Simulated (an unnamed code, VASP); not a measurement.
**Hf18H2O37 in VASP and in the unnamed code**

```xyz
57
Lattice="10.7763 0.0000 0.0000 5.3882 9.3326 0.0000 0.0000 0.0000 19.8994" Properties=species:S:1:pos:R:3 pbc="T T T"
Hf   10.7763    2.0739    3.2332
Hf    3.5921    2.0739    3.2332
Hf    7.1842    2.0739    3.2332
Hf   12.5724    5.1848    3.2332
Hf    5.3882    5.1848    3.2332
Hf    8.9803    5.1848    3.2332
Hf   14.3684    8.2956    3.2332
Hf    7.1842    8.2956    3.2332
Hf   10.7763    8.2956    3.2332
Hf   -0.0370    0.0266    6.0714
Hf    3.6290    0.0266    6.0714
Hf    7.1843   -0.0092    6.0465
Hf    1.7960    3.1192    6.0752
Hf    5.3493    3.0588    6.0687
Hf    9.0191    3.0590    6.0686
Hf    3.5939    6.2237    6.0735
Hf    7.1842    6.4363    6.1790
Hf   10.7748    6.2239    6.0735
O     3.5706    4.1449    6.8481
O     7.1841    3.4721    7.2220
O    10.7978    4.1449    6.8481
O     5.2863    7.3801    6.8190
O     9.0821    7.3802    6.8195
O    12.5722    7.2351    6.8668
O     1.7960    1.0702    6.8523
O     5.3669    1.0035    6.8466
O     9.0015    1.0034    6.8467
O     0.0000    0.0000    3.9665
O     3.5921    0.0000    3.9665
O     7.1842    0.0000    3.9665
O     1.7960    3.1108    3.9665
O     5.3881    3.1108    3.9665
O     8.9803    3.1108    3.9665
O     3.5921    6.2217    3.9665
O     7.1842    6.2217    3.9665
O    10.7763    6.2217    3.9665
O    10.7703    2.0862    5.3215
O     3.5980    2.0862    5.3215
O     7.1842    2.0668    5.2908
O    12.5723    5.1972    5.3159
O     5.5080    5.1468    5.4530
O     8.8605    5.1468    5.4529
O    14.3249    8.2990    5.2978
O     7.1843    8.3292    5.3540
O    10.8197    8.2990    5.2978
O    12.5724    7.2587    2.5000
O     5.3882    7.2587    2.5000
O     8.9803    7.2587    2.5000
O     8.9803    1.0369    2.5000
O     1.7960    1.0369    2.5000
O     5.3881    1.0369    2.5000
O    10.7763    4.1478    2.5000
O     3.5921    4.1478    2.5000
O     7.1842    4.1478    2.5000
O     7.1850    5.7627    8.1064
H     7.1951    6.3099    8.9010
H     7.1850    4.2389    7.8780
```

Alike in both runs: task single point; functional PBE; dispersion D3(BJ); k mesh 1 × 1 × 1; occupations gaussian, width 0.4 eV; no spin polarisation.

|  | VASP | unnamed code |
| --- | --- | --- |
| version | VASP 6.6.1 | unnamed code |
| potentials or method | VASP PAW PBE potentials, release 64 (Hf_pv, O, H) | scalar-relativistic, plane waves, PAW |
| plane-wave cutoff (eV) | 520 | 420 |
| valence electrons in the cell | 404 | 692 |

VASP gave:

```
rms of the force components (eV/Å) : 0.238
```

Q: What did the unnamed code give for the same quantities?

A: rms of the force components (eV/Å): 0.228.

Atom by atom the forces differ by 0.066 eV/Å (rms over components). VASP's potentials hold 404 valence electrons a cell and the unnamed code's 692, so a difference there can come from the potentials and not from the codes.

Spin-orbit coupling is off throughout.

Cost of the runs:

- unnamed code: 2 s of wall time on 1 NVIDIA H100 GPU, with 4 threads of an AMD EPYC 7R13 (Zen 3).

Each run was timed once on a shared host, so it is rough. A time includes anything else that the run computed. The unnamed code was a development build. These times show the scale of the cost.
